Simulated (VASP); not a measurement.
# CaC (Fm-3m) in VASP: a series of runs, part 2 of 2

VASP 6.6.1. Earlier steps stand in the parts before.

## Step 3: Single point, PBE

This run uses another cell than the first one, of 14.52 Å³/atom.

The input, INCAR:

```
PREC = Accurate ; ENCUT = 600
EDIFF = 1E-6 ; ISMEAR = -1
SIGMA = 0.01 ; LREAL = False
LASPH = True ; NELM = 120
ALGO = Normal ; ISIF = 2
LWAVE = False ; LCHARG = False
GGA = PE ; NBANDS = 14
GGA_COMPAT = False
```

The input, KPOINTS:

```
Automatic mesh
0
Gamma
  10 10 10
```

The input, POSCAR:

```
CaC
1.0
    0.0000000000      2.4395351581      2.4395351581
    2.4395351581      0.0000000000      2.4395351581
    2.4395351581      2.4395351581      0.0000000000
Ca C
1 1
Direct
    0.0000000000      0.0000000000      0.0000000000
    0.5000000000      0.5000000000      0.5000000000
```

Potentials or basis: VASP PAW PBE potentials, release 64 (Ca_sv, C).

On the command line:

```sh
$ cat potpaw_PBE.64/Ca_sv/POTCAR potpaw_PBE.64/C/POTCAR > POTCAR
$ mpirun -np 1 vasp_std > vasp.out
```

OUTCAR:

```text
PREC = Accurate
   ENCUT = 600
   EDIFF = 1E-6
   ISMEAR = -1
   LREAL = False
   LASPH = True
   NELM = 120
   ISIF = 2
   GGA = PE

 ion  position               nearest neighbor table
   1  0.000  0.000  0.000-   2 2.44   2 2.44   2 2.44   2 2.44   2 2.44   2 2.44
   2  0.500  0.500  0.500-   1 2.44   1 2.44   1 2.44   1 2.44   1 2.44   1 2.44

  LATTYP: Found a face centered cubic cell.
 ALAT       =     4.8790703162

  Lattice vectors:

 A1 = (   0.0000000000,   2.4395351581,   2.4395351581)
 A2 = (   2.4395351581,   0.0000000000,   2.4395351581)
 A3 = (   2.4395351581,   2.4395351581,   0.0000000000)

Analysis of symmetry for initial positions (statically):
=====================================================================
 Subroutine PRICEL returns:
 Original cell was already a primitive cell.

 Routine SETGRP: Setting up the symmetry group for a
 face centered cubic supercell.

 Subroutine GETGRP returns: Found 48 space group operations
 (whereof 48 operations were pure point group operations)
 out of a pool of 48 trial point group operations.

The static configuration has the point symmetry O_h .

Analysis of symmetry for dynamics (positions and initial velocities):
=====================================================================
 Subroutine PRICEL returns:
 Original cell was already a primitive cell.

 Routine SETGRP: Setting up the symmetry group for a
 face centered cubic supercell.

 Subroutine GETGRP returns: Found 48 space group operations
 (whereof 48 operations were pure point group operations)
 out of a pool of 48 trial point group operations.

The dynamic configuration has the point symmetry O_h .

 Subroutine INISYM returns: Found 48 space group operations
 (whereof 48 operations are pure point group operations),
 and found     1 'primitive' translations

----------------------------------------------------------------------------------------

                                     Primitive cell

  volume of cell :      29.0370

  direct lattice vectors                    reciprocal lattice vectors
     0.000000000  2.439535158  2.439535158    -0.204957079  0.204957079  0.204957079
     2.439535158  0.000000000  2.439535158     0.204957079 -0.204957079  0.204957079
     2.439535158  2.439535158  0.000000000     0.204957079  0.204957079 -0.204957079

  length of vectors
     3.450023706  3.450023706  3.450023706     0.354996074  0.354996074  0.354996074

  position of ions in fractional coordinates (direct lattice)
     0.000000000  0.000000000  0.000000000
     0.500000000  0.500000000  0.500000000

  ion indices of the primitive-cell ions
   primitive index   ion index
                 1           1
                 2           2

----------------------------------------------------------------------------------------

 KPOINTS: Automatic mesh

Automatic generation of k-mesh.
 Grid dimensions read from file:
 generate k-points for:   10   10   10

 Generating k-lattice:

  Cartesian coordinates                     Fractional coordinates (reciprocal lattice)
    -0.020495708  0.020495708  0.020495708     0.100000000  0.000000000  0.000000000
     0.020495708 -0.020495708  0.020495708     0.000000000  0.100000000  0.000000000
     0.020495708  0.020495708 -0.020495708     0.000000000  0.000000000  0.100000000
[... 40 lines left out ...]
   number of dos      NEDOS =    301   number of ions     NIONS =      2
   total plane-waves  NPLWV =  21952
   dimension x,y,z NGX =    28 NGY =   28 NGZ =   28
   dimension x,y,z NGXF=    56 NGYF=   56 NGZF=   56
   ions per type =               1   1
   NGX,Y,Z   is equivalent  to a cutoff of  13.49, 13.49, 13.49 a.u.
   NGXF,Y,Z  is equivalent  to a cutoff of  26.98, 26.98, 26.98 a.u.
 SYSTEM =  unknown system
   PREC   = accura    normal or accurate (medium, high low for compatibility)
   ISTART =      0    job   : 0-new  1-cont  2-samecut
   ICHARG =      2    charge: 1-file 2-atom 10-const
   ISPIN  =      1    spin polarized calculation?
   LNONCOLLINEAR =      F non collinear calculations
   LSORBIT =      F    spin-orbit coupling
   LASPH  =      T    aspherical Exc in radial PAW
   ENCUT  =  600.0 eV  44.10 Ry    6.64 a.u.   6.89  6.89  6.89*2*pi/ulx,y,z
   NELM   =    120;   NELMIN=  2; NELMDL= -5     # of ELM steps
   EDIFF  = 0.1E-05   stopping-criterion for ELM
   LREAL  =      F    real-space projection
   EDIFFG = 0.1E-04   stopping-criterion for IOM
   NSW    =      0    number of steps for IOM
   IBRION =     -1    ionic relax: 0-MD 1-quasi-New 2-CG
   NFREE  =      0    steps in history (QN), initial steepest desc. (CG)
   ISIF   =      2    stress and relaxation
   ISYM   =      2    0-nonsym 1-usesym 2-fastsym
   POTIM  = 0.5000    time-step for ionic-motion
   TEBEG  =    0.0;   TEEND  =   0.0 temperature during run
   PSTRESS=    0.0 pullay stress
   NELECT =      14.0000    total number of electrons
   NUPDOWN=      -1.0000    fix difference up-down
   EMIN   =  10.00;   EMAX   =-10.00  energy-range for DOS
   EFERMI =   0.00;   METHOD = LEGACY
   ISMEAR =    -1;   SIGMA  =   0.01  broadening in eV -4-tet -1-fermi 0-gaus
   EFERMI_NEDOS =   21; number of points for ismear=-14 and -15
   IALGO  =     38    algorithm
   IMIX   =      4    mixing-type and parameters
     AMIX     =   0.40;   BMIX     =  1.00
     AMIX_MAG =   1.60;   BMIX_MAG =  1.00
  volume/ion in A,a.u.               =      14.52        97.98
  Fermi-wavevector in a.u.,A,eV,Ry     =   1.283711  2.425861 22.421213  1.647913
  Thomas-Fermi vector in A             =   2.415947
   LORBIT       =      0    0 simple, 1 ext, 2 COOP (PROOUT), +10 PAW based schemes
   GGA     = PE    functional components
   LHFCALC =     F    Hartree Fock is set to
   AEXX    =    0.0000 exact exchange contribution
   IVDW    =     0    specifies the selected vdW correction
   LEPSILON=     F    determine dielectric tensor
   LRPA    =     F    only Hartree local field effects (RPA)
 non-spin polarized calculation
  energy-cutoff  :      600.00
  volume of cell :       29.04
 maximum number of plane-waves:       982
   NGX = 13   NGY = 13   NGZ = 13

 number of electron      14.0000001 magnetization

 Free energy of the ion-electron system (eV)
  ---------------------------------------------------
  ext. energy  EPLUGINS =         0.00000000
  ---------------------------------------------------
  free energy    TOTEN  =        -8.27938255 eV

  energy without entropy =       -8.27811389  energy(sigma->0) =       -8.27874822

 E-fermi :   3.4107     XC(G=0): -10.6173

 val. band max:        3.4083831718   @ k =  -0.2000   0.2000   0.0000
 cond. band min:       3.4571031873   @ k =   0.5000   0.2000   0.0000
 fundamental gap:      0.0487200155
 Fermi energy:         3.4106912528

 k-point     1 :       0.0000    0.0000    0.0000
  band No.  band energies     occupation
      1     -34.5822      2.00000
      2     -15.4433      2.00000
      3     -15.4433      2.00000
      4     -15.4433      2.00000
      5      -6.1984      2.00000
      6       5.1868      0.00000
      7       5.1868      0.00000
      8       5.1868      0.00000
      9       8.5907      0.00000
     10       8.5907      0.00000
     11       8.5907      0.00000
     12      10.0362      0.00000
     13      10.0362      0.00000
     14      11.2796      0.00000
[... 377 lines left out ...]
      1     -34.4857      2.00000
      2     -15.9589      2.00000
      3     -15.6361      2.00000
      4     -15.6138      2.00000
      5      -4.8875      2.00000
      6       2.1216      2.00000
      7       3.9480      0.00000
      8       4.2120      0.00000
      9       6.7384      0.00000
     10      11.2942      0.00000
     11      11.8777      0.00000
     12      11.9164      0.00000
     13      12.6825      0.00000
     14      15.4690      0.00000

 [... further k-points ...]

------------------------ aborting loop because EDIFF is reached ----------------------------------------

  FORCE on cell =-STRESS in cart. coord.  units (eV):
  Direction    XX          YY          ZZ          XY          YZ          ZX
  --------------------------------------------------------------------------------------
  -------------------------------------------------------------------------------------
  Total        3.7072855      3.7072855      3.7072855      0.0000000      0.0000000      0.0000000
  in kB      204.5574844    204.5574844    204.5574844      0.0000000      0.0000000      0.0000000
  external PRESSURE =     204.5574844 kB  Pullay stress =       0.0000000 kB

 VOLUME and BASIS-vectors are now :
 -----------------------------------------------------------------------------
  energy-cutoff  :      600.00
  volume of cell :       29.04
      direct lattice vectors                 reciprocal lattice vectors
     0.000000000  2.439535158  2.439535158    -0.204957079  0.204957079  0.204957079
     2.439535158  0.000000000  2.439535158     0.204957079 -0.204957079  0.204957079
     2.439535158  2.439535158  0.000000000     0.204957079  0.204957079 -0.204957079

 POSITION                                       TOTAL-FORCE (eV/Angst)
 -----------------------------------------------------------------------------------
      0.00000      0.00000      0.00000         0.000000      0.000000      0.000000
      2.43954      2.43954      2.43954        -0.000000     -0.000000     -0.000000
 -----------------------------------------------------------------------------------
    total drift:                                0.000000      0.000000      0.000000

  FREE ENERGIE OF THE ION-ELECTRON SYSTEM (eV)
  ---------------------------------------------------
  free  energy   TOTEN  =        -8.2793825472 eV

  energy  without entropy=       -8.2781138902  energy(sigma->0) =       -8.27874822
```

It took 27 s on 1 thread of Intel Xeon 8481C, shared host; peak memory 0.17 GiB.

Results:

```
Free energy            : -8.2794 eV
Pressure               : 20.5 GPa
Band gap on the k mesh : zero (bands 7 and 8 overlap by 2.13 eV)
```

Levels at points of the mesh, in eV from the Fermi level:
| k point | band 3 | band 4 | band 5 | band 6 | band 7 | band 8 | band 9 | band 10 | band 11 | band 12 |
| --- | --- | --- | --- | --- | --- | --- | --- | --- | --- | --- |
| (0.00, 0.00, 0.00) | -18.85 | -18.85 | -9.61 | 1.78 | 1.78 | 1.78 | 5.18 | 5.18 | 5.18 | 6.63 |
| (0.50, 0.00, 0.00) | -18.91 | -18.91 | -7.39 | -2.71 | -0.36 | -0.36 | 7.72 | 7.90 | 7.90 | 8.14 |
| (0.50, 0.50, 0.00) | -19.08 | -19.08 | -8.42 | -0.87 | 0.95 | 0.95 | 2.43 | 7.89 | 8.85 | 8.85 |

Caveat: the cell stands under pressure.

The gap in the log of VASP goes by the Fermi energy; the results here count the filled bands.